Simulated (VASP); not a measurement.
# Cr (Im-3m) in VASP: further runs

Runs on Cr. Level: PBEsol. Tasks: single point.

Everything below comes from runs of VASP 6.6.1. Logs are shortened: lines on timing, memory, paths and dates and some standing lists are left out, and cuts for length are marked.

**1. The cell of the first run**

The structure is cubic, space group Im-3m (No. 229). The conventional cell has a = 2.969 Å, b = 2.969 Å, c = 2.969 Å, α = 90.00°, β = 90.00°, γ = 90.00°. Within 3.4 Å of Cr (site symmetry m-3m) lie 14 Cr at 2.57 to 2.97 Å.

**2. Single point, PBEsol**

Contents of INCAR:

```
SYSTEM = Cr
PREC = Accurate
ENCUT = 520
EDIFF = 1E-6
ISMEAR = -1
SIGMA = 0.1
LREAL = .FALSE.
LASPH = .TRUE.
NELM = 60
ALGO = Normal
ISIF = 2
LWAVE = .FALSE.
LCHARG = .TRUE.
GGA = PS
LELF = .TRUE.
LVHAR = .TRUE.
NBANDS = 19
```

Contents of KPOINTS:

```
Automatic mesh
0
G
  9 9 9
  0 0 0
```

Contents of POSCAR:

```
Cr
1.0
    2.9688990000      0.0000000000      0.0000000000
    0.0000000000      2.9688990000      0.0000000000
    0.0000000000      0.0000000000      2.9688990000
Cr
2
Direct
    0.0000000000      0.0000000000      0.0000000000
    0.5000000000      0.5000000000      0.5000000000
```

Potentials or basis: VASP PAW PBE potentials, release 64 (Cr_pv).

Command:

```sh
> cat potpaw_PBE.64/Cr_pv/POTCAR > POTCAR
> mpirun -np 1 vasp_std > vasp.out
```

OUTCAR:

```text
SYSTEM = Cr
   PREC = Accurate
   ENCUT = 520
   EDIFF = 1E-6
   ISMEAR = -1
   LREAL = .FALSE.
   LASPH = .TRUE.
   NELM = 60
   ISIF = 2
   GGA = PS

 ion  position               nearest neighbor table
   1  0.000  0.000  0.000-   2 2.57   2 2.57   2 2.57   2 2.57   2 2.57   2 2.57   2 2.57   2 2.57

   2  0.500  0.500  0.500-   1 2.57   1 2.57   1 2.57   1 2.57   1 2.57   1 2.57   1 2.57   1 2.57

  LATTYP: Found a simple cubic cell.
 ALAT       =     2.9688990000

  Lattice vectors:

 A1 = (   2.9688990000,   0.0000000000,   0.0000000000)
 A2 = (   0.0000000000,   2.9688990000,   0.0000000000)
 A3 = (   0.0000000000,   0.0000000000,   2.9688990000)

Analysis of symmetry for initial positions (statically):
=====================================================================
 Subroutine PRICEL returns following result:

  LATTYP: Found a body centered cubic cell.
 ALAT       =     2.9688990000

  Lattice vectors:

 A1 = (   1.4844495000,   1.4844495000,  -1.4844495000)
 A2 = (  -1.4844495000,   1.4844495000,   1.4844495000)
 A3 = (   1.4844495000,  -1.4844495000,   1.4844495000)

   2 primitive cells build up your supercell.

 Routine SETGRP: Setting up the symmetry group for a
 simple cubic supercell.

 Subroutine GETGRP returns: Found 48 space group operations
 (whereof 48 operations were pure point group operations)
 out of a pool of 48 trial point group operations.

The static configuration has the point symmetry O_h .

Analysis of symmetry for dynamics (positions and initial velocities):
=====================================================================
 Subroutine PRICEL returns following result:

  LATTYP: Found a body centered cubic cell.
 ALAT       =     2.9688990000

  Lattice vectors:

 A1 = (   1.4844495000,   1.4844495000,  -1.4844495000)
 A2 = (  -1.4844495000,   1.4844495000,   1.4844495000)
 A3 = (   1.4844495000,  -1.4844495000,   1.4844495000)

   2 primitive cells build up your supercell.

 Routine SETGRP: Setting up the symmetry group for a
 simple cubic supercell.

 Subroutine GETGRP returns: Found 48 space group operations
 (whereof 48 operations were pure point group operations)
 out of a pool of 48 trial point group operations.

The dynamic configuration has the point symmetry O_h .

 Subroutine INISYM returns: Found 48 space group operations
 (whereof 48 operations are pure point group operations),
 and found     2 'primitive' translations

----------------------------------------------------------------------------------------

                                     Primitive cell

  volume of cell :      13.0845

  direct lattice vectors                    reciprocal lattice vectors
     1.484449500  1.484449500 -1.484449500     0.336825200  0.336825200  0.000000000
    -1.484449500  1.484449500  1.484449500    -0.000000000  0.336825200  0.336825200
     1.484449500 -1.484449500  1.484449500     0.336825200  0.000000000  0.336825200

  length of vectors
     2.571141955  2.571141955  2.571141955     0.476342766  0.476342766  0.476342766

  position of ions in fractional coordinates (direct lattice)
     0.000000000  0.000000000  0.000000000

  ion indices of the primitive-cell ions
   primitive index   ion index
                 1           1

----------------------------------------------------------------------------------------

 KPOINTS: Automatic mesh

Automatic generation of k-mesh.
 Grid dimensions read from file:
 generate k-points for:    9    9    9

 Generating k-lattice:

  Cartesian coordinates                     Fractional coordinates (reciprocal lattice)
     0.037425022  0.000000000  0.000000000     0.111111111  0.000000000  0.000000000
     0.000000000  0.037425022  0.000000000     0.000000000  0.111111111  0.000000000
     0.000000000  0.000000000  0.037425022     0.000000000  0.000000000  0.111111111

  Length of vectors
     0.037425022  0.037425022  0.037425022

  Shift w.r.t. Gamma in fractional coordinates (k-lattice)
     0.000000000  0.000000000  0.000000000

 Subroutine IBZKPT returns following result:
 ===========================================

 Found     35 irreducible k-points:

 Following reciprocal coordinates:
            Coordinates               Weight
  0.000000  0.000000  0.000000      1.000000
  0.111111  0.000000  0.000000      6.000000
  0.222222  0.000000  0.000000      6.000000
  0.333333  0.000000  0.000000      6.000000
  0.444444  0.000000  0.000000      6.000000
  0.111111  0.111111  0.000000     12.000000
[... 16 lines left out ...]
  0.333333  0.333333  0.111111     24.000000
  0.444444  0.333333  0.111111     48.000000
 [... further k-points ...]
   k-points           NKPTS =     35   k-points in BZ     NKDIM =     35   number of bands    NBANDS=     19
   number of dos      NEDOS =    301   number of ions     NIONS =      2
   total plane-waves  NPLWV =  13824
   dimension x,y,z NGX =    24 NGY =   24 NGZ =   24
   dimension x,y,z NGXF=    48 NGYF=   48 NGZF=   48
   ions per type =               2
   NGX,Y,Z   is equivalent  to a cutoff of  13.44, 13.44, 13.44 a.u.
   NGXF,Y,Z  is equivalent  to a cutoff of  26.88, 26.88, 26.88 a.u.
 SYSTEM =  Cr
   PREC   = accura    normal or accurate (medium, high low for compatibility)
   ISTART =      0    job   : 0-new  1-cont  2-samecut
   ICHARG =      2    charge: 1-file 2-atom 10-const
   ISPIN  =      1    spin polarized calculation?
   LNONCOLLINEAR =      F non collinear calculations
   LSORBIT =      F    spin-orbit coupling
   LASPH  =      T    aspherical Exc in radial PAW
   ENCUT  =  520.0 eV  38.22 Ry    6.18 a.u.   5.52  5.52  5.52*2*pi/ulx,y,z
   NELM   =     60;   NELMIN=  2; NELMDL= -5     # of ELM steps
   EDIFF  = 0.1E-05   stopping-criterion for ELM
   LREAL  =      F    real-space projection
   EDIFFG = 0.1E-04   stopping-criterion for IOM
   NSW    =      0    number of steps for IOM
   IBRION =     -1    ionic relax: 0-MD 1-quasi-New 2-CG
   NFREE  =      0    steps in history (QN), initial steepest desc. (CG)
   ISIF   =      2    stress and relaxation
   ISYM   =      2    0-nonsym 1-usesym 2-fastsym
   POTIM  = 0.5000    time-step for ionic-motion
   TEBEG  =    0.0;   TEEND  =   0.0 temperature during run
   PSTRESS=    0.0 pullay stress
   NELECT =      24.0000    total number of electrons
   NUPDOWN=      -1.0000    fix difference up-down
   EMIN   =  10.00;   EMAX   =-10.00  energy-range for DOS
   EFERMI =   0.00;   METHOD = LEGACY
   ISMEAR =    -1;   SIGMA  =   0.10  broadening in eV -4-tet -1-fermi 0-gaus
   EFERMI_NEDOS =   21; number of points for ismear=-14 and -15
   IALGO  =     38    algorithm
   IMIX   =      4    mixing-type and parameters
     AMIX     =   0.40;   BMIX     =  1.00
     AMIX_MAG =   1.60;   BMIX_MAG =  1.00
  volume/ion in A,a.u.               =      13.08        88.30
  Fermi-wavevector in a.u.,A,eV,Ry     =   1.590559  3.005721 34.421085  2.529878
  Thomas-Fermi vector in A             =   2.689235
   LORBIT       =      0    0 simple, 1 ext, 2 COOP (PROOUT), +10 PAW based schemes
   GGA     = PS    functional components
   LHFCALC =     F    Hartree Fock is set to
   AEXX    =    0.0000 exact exchange contribution
   IVDW    =     0    specifies the selected vdW correction
   LEPSILON=     F    determine dielectric tensor
   LRPA    =     F    only Hartree local field effects (RPA)
 non-spin polarized calculation
  energy-cutoff  :      520.00
  volume of cell :       26.17
 maximum number of plane-waves:       739
 NGX is ok and might be reduce to    24
   NGX = 11   NGY = 11   NGZ = 11

 number of electron      24.0000016 magnetization

 Free energy of the ion-electron system (eV)
  ---------------------------------------------------
  ext. energy  EPLUGINS =         0.00000000
  ---------------------------------------------------
  free energy    TOTEN  =       -20.05208557 eV

  energy without entropy =      -19.98853297  energy(sigma->0) =      -20.02030927

 E-fermi :   9.1339     XC(G=0): -13.1165

 val. band max:        9.1303270437   @ k =   0.3333   0.1111   0.0000
 cond. band min:       9.1691148534   @ k =   0.4444   0.1111   0.0000
 fundamental gap:      0.0387878097
 Fermi energy:         9.1339490345

 k-point     1 :       0.0000    0.0000    0.0000
  band No.  band energies     occupation
      1     -34.0166      2.00000
      2     -34.0166      2.00000
      3     -34.0166      2.00000
      4     -33.5824      2.00000
      5     -33.5824      2.00000
      6     -33.5824      2.00000
[... 11 lines left out ...]
     18      16.1797      0.00000
     19      16.1819      0.00000

 k-point     2 :       0.1111    0.0000    0.0000
  band No.  band energies     occupation
      1     -34.0161      2.00000
      2     -34.0027      2.00000
      3     -34.0027      2.00000
      4     -33.6086      2.00000
      5     -33.5947      2.00000
      6     -33.5947      2.00000
[... 11 lines left out ...]
     18      16.1788      0.00000
     19      16.1819      0.00000

 k-point     3 :       0.2222    0.0000    0.0000
  band No.  band energies     occupation
      1     -34.0104      2.00000
      2     -33.9631      2.00000
      3     -33.9631      2.00000
      4     -33.6794      2.00000
      5     -33.6303      2.00000
      6     -33.6303      2.00000
[... 11 lines left out ...]
     18      15.2417      0.00000
     19      16.1826      0.00000

 k-point     4 :       0.3333    0.0000    0.0000
  band No.  band energies     occupation
      1     -33.9894      2.00000
      2     -33.9030      2.00000
      3     -33.9030      2.00000
      4     -33.7741      2.00000
      5     -33.6858      2.00000
      6     -33.6858      2.00000
[... 407 lines left out ...]
     18      12.4348      0.00000
     19      16.1809      0.00000

 k-point    23 :       0.3333    0.3333    0.1111
  band No.  band energies     occupation
      1     -34.1385      2.00000
      2     -34.0536      2.00000
      3     -33.8756      2.00000
      4     -33.7349      2.00000
      5     -33.6798      2.00000
      6     -33.6006      2.00000
[... 11 lines left out ...]
     18      13.9670      0.00000
     19      16.1764      0.00000

 k-point    24 :       0.4444    0.3333    0.1111
  band No.  band energies     occupation
      1     -34.1482      2.00000
      2     -34.1189      2.00000
      3     -33.8264      2.00000
      4     -33.7767      2.00000
      5     -33.6376      2.00000
      6     -33.6107      2.00000
[... 11 lines left out ...]
     18      12.7262      0.00000
     19      16.1783      0.00000

 [... further k-points ...]
[... 5 lines left out ...]
  --------------------------------------------------------------------------------------
  -------------------------------------------------------------------------------------
  Total       -5.2572553     -5.2572553     -5.2572553      0.0000000     -0.0000000      0.0000000
  in kB     -321.8721353   -321.8721353   -321.8721353      0.0000000     -0.0000000      0.0000000
  external PRESSURE =    -321.8721353 kB  Pullay stress =       0.0000000 kB

 VOLUME and BASIS-vectors are now :
 -----------------------------------------------------------------------------
  energy-cutoff  :      520.00
  volume of cell :       26.17
      direct lattice vectors                 reciprocal lattice vectors
     2.968899000  0.000000000  0.000000000     0.336825200  0.000000000  0.000000000
     0.000000000  2.968899000  0.000000000     0.000000000  0.336825200  0.000000000
     0.000000000  0.000000000  2.968899000     0.000000000  0.000000000  0.336825200

 POSITION                                       TOTAL-FORCE (eV/Angst)
 -----------------------------------------------------------------------------------
      0.00000      0.00000      0.00000         0.000000      0.000000      0.000000
      1.48445      1.48445      1.48445        -0.000000     -0.000000     -0.000000
 -----------------------------------------------------------------------------------
    total drift:                                0.000000      0.000000     -0.000000

  FREE ENERGIE OF THE ION-ELECTRON SYSTEM (eV)
  ---------------------------------------------------
  free  energy   TOTEN  =       -20.0520855694 eV

  energy  without entropy=      -19.9885329690  energy(sigma->0) =      -20.02030927
```

It took 33 s on 1 thread of AMD EPYC 7R13, shared host; peak memory 0.11 GiB.

What came out:

```
Free energy            : -20.0521 eV
Pressure               : -32.2 GPa
Band gap on the k mesh : zero (band 12 reaches 9.61 eV, above the bottom of band 13 at 9.03 eV)
```

Caveat: the PAW data sets were made with another functional, which shifts forces and pressure a little; the run has no spin polarisation. Spin polarisation is off, so any magnetic state and its effect on volume and gap are missing.

**3. Single point, PBEsol, collinear spin, ferromagnetic start**

Contents of INCAR:

```
SYSTEM = Cr
  PREC = Accurate
  ENCUT = 520
  EDIFF = 1E-6
  ISMEAR = -1
  SIGMA = 0.1
  LREAL = .False.
  LASPH = .True.
  NELM = 150
  ALGO = Normal
  ISIF = 2
  LWAVE = .False.
  LCHARG = .False.
  ISPIN = 2
  MAGMOM = 3.6 3.6
  LORBIT = 11
  LMAXMIX = 4
  GGA = PS
  NBANDS = 23
```

Contents of KPOINTS:

```
Automatic mesh
0
Gamma
  9 9 9
  0 0 0
```

POSCAR is that of step 2.

Potentials or basis: VASP PAW PBE potentials, release 64 (Cr_pv).

Command:

```sh
> cat potpaw_PBE.64/Cr_pv/POTCAR > POTCAR
> mpirun -np 1 vasp_std > vasp.out
```

Wall time 80 s (1 thread of AMD EPYC 7R13, shared host); peak memory 0.13 GiB.

The run converged. Its results:

```
Free energy                                           : -20.0521 eV
Pressure                                              : -32.2 GPa
Band gap on the k mesh                                : zero (filled and empty bands overlap)
Net moment                                            : 0.00 μB per cell
Valence electrons inside the program's atomic spheres : Cr 10.81
```

Levels at points of the mesh, in eV from the Fermi level:
Spin up:
```
           k point  band 10  band 11  band 12  band 13  band 14  band 15
(0.00, 0.00, 0.00)    -0.75    -0.75    -0.75     0.97     0.97     2.08
```
Spin down:
```tsv
k point	band 10	band 11	band 12	band 13	band 14	band 15
(0.00, 0.00, 0.00)	-0.75	-0.75	-0.75	0.97	0.97	2.08
```

Caveat: the starting moments collapsed, and a magnetic state may lie lower; the PAW data sets were made with another functional, which shifts forces and pressure a little.

(Continued in part 2 of 2.)
